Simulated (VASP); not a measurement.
# Ti3H in VASP: notebook

Ti3H is run at these levels: PBE; tasks: single point.

Program: VASP 6.6.1. These are calculated values, not measurements. Logs are shortened: lines on timing, memory, paths and dates and some standing lists are left out, and cuts for length are marked.

## 1. The cell of the first run

The cell holds a slab with vacuum, 8 atoms: a = 4.604 Å, b = 4.604 Å, c = 22.497 Å, α = 90.00°, β = 90.00°, γ = 120.00°.

## 2. Single point, PBE

INCAR

```
SYSTEM = Ti3H
PREC = Accurate ; ENCUT = 520
EDIFF = 1E-6 ; ISMEAR = 0
SIGMA = 0.1 ; LREAL = .False.
LASPH = .True. ; NELM = 60
ALGO = Normal ; ISIF = 2
LWAVE = .False. ; LCHARG = .False.
LDIPOL = .True. ; IDIPOL = 3
DIPOL = 0.5 0.5 0.322 ; GGA = PE
NBANDS = 47
```

KPOINTS

```
Automatic mesh
0
Gamma
  6 6 1
  0 0 0
```

POSCAR

```
Ti3H
1.0
    4.6037402164      0.0000000000      0.0000000000
   -2.3018701082      3.9869559799      0.0000000000
    0.0000000000      0.0000000000     22.4968206792
Ti H
6 2
Direct
    0.6666666667      0.3333333333      0.1778029019
    0.3333333333      0.6666666667      0.2195747837
    0.0000000000      0.0000000000      0.2613466656
    0.6666666667      0.3333333333      0.2980472718
    0.3333333333      0.6666666667      0.3304570052
    0.0000000000      0.0000000000      0.3776898434
    0.2121905369      1.0000000000      0.4545895985
    0.7878094631      1.0000000000      0.4545895985
```

Potentials or basis: VASP PAW PBE potentials, release 64 (Ti_sv, H).

On the command line:

```console
cat potpaw_PBE.64/Ti_sv/POTCAR potpaw_PBE.64/H/POTCAR > POTCAR
mpirun -np 1 vasp_std > vasp.out
```

OUTCAR:

```text
SYSTEM = Ti3H
   PREC = Accurate
   ENCUT = 520
   EDIFF = 1E-6
   ISMEAR = 0
   LREAL = .False.
   LASPH = .True.
   NELM = 60
   ISIF = 2
   GGA = PE

 ion  position               nearest neighbor table
   1  0.667  0.333  0.178-   4 2.71   2 2.82   2 2.82   2 2.82
   2  0.333  0.667  0.220-   5 2.49   1 2.82   1 2.82   3 2.82   1 2.82   3 2.82   3 2.82
   3  0.000  0.000  0.261-   6 2.62   4 2.78   4 2.78   4 2.78   2 2.82   2 2.82   2 2.82
   4  0.667  0.333  0.298-   1 2.71   5 2.76   5 2.76   5 2.76   3 2.78   3 2.78   3 2.78
   5  0.333  0.667  0.330-   2 2.49   4 2.76   4 2.76   4 2.76   6 2.86   6 2.86   6 2.86
   6  0.000  0.000  0.378-   3 2.62   5 2.86   5 2.86   5 2.86
   7  0.212  0.000  0.455-
   8  0.788  0.000  0.455-

  LATTYP: Found a hexagonal cell.
 ALAT       =     4.6037402164
 C/A-ratio  =     4.8866399105

  Lattice vectors:

 A1 = (   4.6037402164,   0.0000000000,   0.0000000000)
 A2 = (  -2.3018701082,   3.9869559799,   0.0000000000)
 A3 = (   0.0000000000,   0.0000000000,  22.4968206792)

Analysis of symmetry for initial positions (statically):
=====================================================================
 Subroutine PRICEL returns:
 Original cell was already a primitive cell.

 Routine SETGRP: Setting up the symmetry group for a
 hexagonal supercell.

 Subroutine GETGRP returns: Found  2 space group operations
 (whereof  2 operations were pure point group operations)
 out of a pool of 24 trial point group operations.

The static configuration has the point symmetry C_1h.

Analysis of symmetry for dynamics (positions and initial velocities):
=====================================================================
 Subroutine PRICEL returns:
 Original cell was already a primitive cell.

 Routine SETGRP: Setting up the symmetry group for a
 hexagonal supercell.

 Subroutine GETGRP returns: Found  2 space group operations
 (whereof  2 operations were pure point group operations)
 out of a pool of 24 trial point group operations.

The dynamic configuration has the point symmetry C_1h.

 Subroutine INISYM returns: Found  2 space group operations
 (whereof  2 operations are pure point group operations),
 and found     1 'primitive' translations

----------------------------------------------------------------------------------------

                                     Primitive cell

  volume of cell :     412.9271

  direct lattice vectors                    reciprocal lattice vectors
     4.603740216  0.000000000  0.000000000     0.217214689  0.125408959  0.000000000
    -2.301870108  3.986955980  0.000000000     0.000000000  0.250817918  0.000000000
     0.000000000  0.000000000 22.496820679     0.000000000  0.000000000  0.044450725

  length of vectors
     4.603740216  4.603740216 22.496820679     0.250817918  0.250817918  0.044450725

  position of ions in fractional coordinates (direct lattice)
     0.666666667  0.333333333  0.177802902
     0.333333333  0.666666667  0.219574784
     0.000000000  0.000000000  0.261346666
     0.666666667  0.333333333  0.298047272
     0.333333333  0.666666667  0.330457005
     0.000000000  0.000000000  0.377689843
     0.212190537  0.000000000  0.454589599
     0.787809463  0.000000000  0.454589599

  ion indices of the primitive-cell ions
   primitive index   ion index
                 1           1
                 2           2
                 3           3
                 4           4
                 5           5
                 6           6
                 7           7
                 8           8

----------------------------------------------------------------------------------------

 KPOINTS: Automatic mesh

Automatic generation of k-mesh.
 Grid dimensions read from file:
 generate k-points for:    6    6    1

 Generating k-lattice:

  Cartesian coordinates                     Fractional coordinates (reciprocal lattice)
     0.036202448  0.020901493  0.000000000     0.166666667  0.000000000  0.000000000
     0.000000000  0.041802986  0.000000000     0.000000000  0.166666667  0.000000000
     0.000000000  0.000000000  0.044450725     0.000000000  0.000000000  1.000000000

  Length of vectors
     0.041802986  0.041802986  0.044450725

  Shift w.r.t. Gamma in fractional coordinates (k-lattice)
     0.000000000  0.000000000  0.000000000

 Subroutine IBZKPT returns following result:
 ===========================================

 Found     13 irreducible k-points:

 Following reciprocal coordinates:
            Coordinates               Weight
  0.000000  0.000000  0.000000      1.000000
  0.166667  0.000000  0.000000      4.000000
  0.000000  0.166667  0.000000      2.000000
  0.333333  0.000000  0.000000      4.000000
  0.000000  0.333333  0.000000      2.000000
  0.500000 -0.000000  0.000000      2.000000
  0.000000  0.500000  0.000000      1.000000
  0.166667  0.166667  0.000000      4.000000
 -0.333333  0.166667  0.000000      2.000000
  0.333333  0.166667  0.000000      4.000000
 -0.166667  0.500000  0.000000      4.000000
  0.500000  0.333333  0.000000      4.000000
  0.333333  0.333333  0.000000      2.000000
   k-points           NKPTS =     13   k-points in BZ     NKDIM =     13   number of bands    NBANDS=     47
   number of dos      NEDOS =    301   number of ions     NIONS =      8
   total plane-waves  NPLWV = 217728
   dimension x,y,z NGX =    36 NGY =   36 NGZ =  168
   dimension x,y,z NGXF=    72 NGYF=   72 NGZF=  336
   ions per type =               6   2
   NGX,Y,Z   is equivalent  to a cutoff of  13.00, 13.00, 12.41 a.u.
   NGXF,Y,Z  is equivalent  to a cutoff of  26.00, 26.00, 24.83 a.u.
 SYSTEM =  Ti3H
   PREC   = accura    normal or accurate (medium, high low for compatibility)
   ISTART =      0    job   : 0-new  1-cont  2-samecut
   ICHARG =      2    charge: 1-file 2-atom 10-const
   ISPIN  =      1    spin polarized calculation?
   LNONCOLLINEAR =      F non collinear calculations
   LSORBIT =      F    spin-orbit coupling
   LASPH  =      T    aspherical Exc in radial PAW
   ENCUT  =  520.0 eV  38.22 Ry    6.18 a.u.   8.56  8.56 41.83*2*pi/ulx,y,z
   NELM   =     60;   NELMIN=  2; NELMDL= -5     # of ELM steps
   EDIFF  = 0.1E-05   stopping-criterion for ELM
   LREAL  =      F    real-space projection
   EDIFFG = 0.1E-04   stopping-criterion for IOM
   NSW    =      0    number of steps for IOM
   IBRION =     -1    ionic relax: 0-MD 1-quasi-New 2-CG
   NFREE  =      0    steps in history (QN), initial steepest desc. (CG)
   ISIF   =      2    stress and relaxation
   ISYM   =      2    0-nonsym 1-usesym 2-fastsym
   POTIM  = 0.5000    time-step for ionic-motion
   TEBEG  =    0.0;   TEEND  =   0.0 temperature during run
   PSTRESS=    0.0 pullay stress
   NELECT =      74.0000    total number of electrons
   NUPDOWN=      -1.0000    fix difference up-down
   EMIN   =  10.00;   EMAX   =-10.00  energy-range for DOS
   EFERMI =   0.00;   METHOD = LEGACY
   ISMEAR =     0;   SIGMA  =   0.10  broadening in eV -4-tet -1-fermi 0-gaus
   EFERMI_NEDOS =   21; number of points for ismear=-14 and -15
   IALGO  =     38    algorithm
   IMIX   =      4    mixing-type and parameters
     AMIX     =   0.40;   BMIX     =  1.00
     AMIX_MAG =   1.60;   BMIX_MAG =  1.00
  volume/ion in A,a.u.               =      51.62       348.32
  Fermi-wavevector in a.u.,A,eV,Ry     =   0.922984  1.744187 11.590801  0.851900
  Thomas-Fermi vector in A             =   2.048571
   LORBIT       =      0    0 simple, 1 ext, 2 COOP (PROOUT), +10 PAW based schemes
   GGA     = PE    functional components
   LHFCALC =     F    Hartree Fock is set to
   AEXX    =    0.0000 exact exchange contribution
   IVDW    =     0    specifies the selected vdW correction
   LEPSILON=     F    determine dielectric tensor
   LRPA    =     F    only Hartree local field effects (RPA)
 non-spin polarized calculation
 Gauss-broadening in eV      SIGMA  =   0.10
  energy-cutoff  :      520.00
  volume of cell :      412.93
 maximum number of plane-waves:     11163
 NGX is ok and might be reduce to    36

 dipolmoment           0.000000      0.000000     -0.223144 electrons x Angstroem

 number of electron      73.9999981 magnetization

 dipolmoment           0.000000      0.000000      0.286221 electrons x Angstroem

 Free energy of the ion-electron system (eV)
  ---------------------------------------------------
  ext. energy  EPLUGINS =         0.00000000
  ---------------------------------------------------
  free energy    TOTEN  =       -46.98522693 eV

  energy without entropy =      -46.91031027  energy(sigma->0) =      -46.94776860

 E-fermi :  -1.4660     XC(G=0):  -4.0866

 val. band max:       -1.4676355498   @ k =   0.1667   0.1667   0.0000
 cond. band min:      -1.4485994275   @ k =   0.0000   0.5000   0.0000
 fundamental gap:      0.0190361223
 Fermi energy:        -1.4660154538

 k-point     1 :       0.0000    0.0000    0.0000
  band No.  band energies     occupation
      1     -58.5496      2.00000
      2     -58.3413      2.00000
      3     -57.9989      2.00000
      4     -57.8925      2.00000
      5     -57.8369      2.00000
      6     -57.7433      2.00000
[... 39 lines left out ...]
     46       0.3213      0.00000
     47       0.3220      0.00000

 k-point     2 :       0.1667    0.0000    0.0000
  band No.  band energies     occupation
      1     -58.5490      2.00000
      2     -58.3405      2.00000
      3     -57.9898      2.00000
      4     -57.8945      2.00000
      5     -57.8430      2.00000
      6     -57.7462      2.00000
[... 39 lines left out ...]
     46       0.2851      0.00000
     47       0.2950      0.00000

 k-point     3 :       0.0000    0.1667    0.0000
  band No.  band energies     occupation
      1     -58.5490      2.00000
      2     -58.3405      2.00000
      3     -57.9898      2.00000
      4     -57.8945      2.00000
      5     -57.8430      2.00000
      6     -57.7462      2.00000
[... 39 lines left out ...]
     46       0.2911      0.00000
     47       0.2929      0.00000

 k-point     4 :       0.3333    0.0000    0.0000
  band No.  band energies     occupation
      1     -58.5478      2.00000
      2     -58.3388      2.00000
      3     -57.9666      2.00000
      4     -57.9006      2.00000
      5     -57.8580      2.00000
      6     -57.7516      2.00000
[... 389 lines left out ...]
     46      -0.0754      0.00000
     47       0.2847      0.00000

 k-point    12 :       0.5000    0.3333    0.0000
  band No.  band energies     occupation
      1     -58.5472      2.00000
      2     -58.3380      2.00000
      3     -57.9511      2.00000
      4     -57.9025      2.00000
      5     -57.8705      2.00000
      6     -57.7542      2.00000
[... 39 lines left out ...]
     46       0.1388      0.00000
     47       0.2596      0.00000

 k-point    13 :       0.3333    0.3333    0.0000
  band No.  band energies     occupation
      1     -58.5470      2.00000
      2     -58.3376      2.00000
      3     -57.9429      2.00000
      4     -57.8951      2.00000
      5     -57.8858      2.00000
      6     -57.7553      2.00000
[... 39 lines left out ...]
     46      -0.0749      0.00000
     47       0.1165      0.00000

------------------------ aborting loop because EDIFF is reached ----------------------------------------

 vacuum level on the upper side and lower side of the slab       (xc-potential included)         1.210        -1.536

  FORCE on cell =-STRESS in cart. coord.  units (eV):
  Direction    XX          YY          ZZ          XY          YZ          ZX
  --------------------------------------------------------------------------------------
  -------------------------------------------------------------------------------------
  Total       -5.4863613     -2.6985933     -1.6786021      0.0000000     -0.7589811      0.0000000
  in kB      -21.2873493    -10.4706738     -6.5130580      0.0000000     -2.9448835      0.0000000
  external PRESSURE =     -12.7570270 kB  Pullay stress =       0.0000000 kB

 VOLUME and BASIS-vectors are now :
 -----------------------------------------------------------------------------
  energy-cutoff  :      520.00
  volume of cell :      412.93
      direct lattice vectors                 reciprocal lattice vectors
     4.603740216  0.000000000  0.000000000     0.217214689  0.125408959  0.000000000
    -2.301870108  3.986955980  0.000000000     0.000000000  0.250817918  0.000000000
     0.000000000  0.000000000 22.496820679     0.000000000  0.000000000  0.044450725

 POSITION                                       TOTAL-FORCE (eV/Angst)
 -----------------------------------------------------------------------------------
      2.30187      1.32899      4.00000         0.000000     -0.032187      0.045114
     -0.00000      2.65797      4.93973         0.000000      0.056696      0.446005
      0.00000      0.00000      5.87947         0.000000     -0.045447     -0.919730
      2.30187      1.32899      6.70512         0.000000      0.125593     -0.485899
     -0.00000      2.65797      7.43423         0.000000      0.056121      0.511195
      0.00000      0.00000      8.49682         0.000000      0.149222      1.900361
      0.97687      0.00000     10.22682        -0.808654     -0.154999     -0.748523
      3.62687      0.00000     10.22682         0.808654     -0.154999     -0.748523
 -----------------------------------------------------------------------------------
    total drift:                                0.000000     -0.000031      0.000010

  FREE ENERGIE OF THE ION-ELECTRON SYSTEM (eV)
  ---------------------------------------------------
  free  energy   TOTEN  =       -46.9852269260 eV

  energy  without entropy=      -46.9103102717  energy(sigma->0) =      -46.94776860

 vacuum level on the upper side and lower side of the slab         4.647         1.831
```

Run time: 9.9 min. Hardware: 1 thread of Intel Xeon Platinum 8488C (Sapphire Rapids), shared host; peak memory 0.56 GiB.

What came out:

```yaml
Free_energy: -46.9852 eV
Largest_force: 1.906 eV/Å
Band_gap_on_the_k_mesh: zero (bands 37 and 38 overlap by 0.24 eV)
```

Forces on the atoms (eV/Å):
```
Ti   0.000 -0.032  0.045
Ti   0.000  0.057  0.446
Ti   0.000 -0.045 -0.920
Ti   0.000  0.126 -0.486
Ti   0.000  0.056  0.511
Ti   0.000  0.149  1.900
H   -0.809 -0.155 -0.749
H    0.809 -0.155 -0.749
```

## 3. Single point, PBE

INCAR

```
PREC = Accurate
ENCUT = 520
EDIFF = 1E-7
ISMEAR = 0
SIGMA = 0.1
LREAL = False
LASPH = True
NELM = 100
ALGO = Normal
ISIF = 2
LWAVE = False
LCHARG = False
LDIPOL = True
IDIPOL = 3
DIPOL = 0.5 0.5 0.311
GGA = PE
NBANDS = 47
```

KPOINTS

```
Automatic mesh
0
Gamma
  6 6 1
```

Changes to POSCAR since step 2:

```diff
@@ -14,3 +14,3 @@
     0.0000000000      0.0000000000      0.3776898434
-    0.2121905369      1.0000000000      0.4545895985
-    0.7878094631      1.0000000000      0.4545895985
+    0.4185444916      1.0000000000      0.4119169020
+    0.5814555084      1.0000000000      0.4119169020
```

Potentials or basis: VASP PAW PBE potentials, release 64 (Ti_sv, H).

On the command line:

```console
cat potpaw_PBE.64/Ti_sv/POTCAR potpaw_PBE.64/H/POTCAR > POTCAR
mpirun -np 1 vasp_std > vasp.out
```

Wall time 10 min (1 thread of Intel Xeon Platinum 8488C (Sapphire Rapids), shared host); peak memory 0.56 GiB.

Results (log left out):

| Property | Result |
| --- | --- |
| Free energy | -47.9936 eV |
| Largest force | 2.302 eV/Å |
| Band gap on the k mesh | zero (bands 37 and 38 overlap by 0.13 eV) |

Forces on the atoms (eV/Å):
```
Ti   0.000 -0.039  0.161
Ti   0.000  0.019  0.300
Ti   0.000  0.006 -0.627
Ti   0.000  0.106 -0.343
Ti   0.000  0.615  1.254
Ti   0.000 -0.044 -0.350
H   -2.269 -0.332 -0.197
H    2.269 -0.332 -0.197
```

Levels at points of the mesh, in eV from the Fermi level:
| k point | band 33 | band 34 | band 35 | band 36 | band 37 | band 38 | band 39 | band 40 | band 41 | band 42 |
| --- | --- | --- | --- | --- | --- | --- | --- | --- | --- | --- |
| (0.00, 0.00, 0.00) | -0.56 | -0.50 | -0.48 | -0.23 | -0.22 | -0.05 | 0.00 | 0.10 | 0.53 | 0.60 |
| (0.50, 0.00, 0.00) | -0.65 | -0.46 | -0.39 | -0.30 | -0.13 | -0.02 | 0.25 | 0.36 | 0.57 | 0.76 |
| (0.00, 0.50, 0.00) | -0.70 | -0.45 | -0.40 | -0.23 | -0.04 | 0.01 | 0.34 | 0.36 | 0.56 | 0.58 |

(Part 1 of 2 ends here.)

The gap in the log of VASP goes by the Fermi energy; the results here count the filled bands.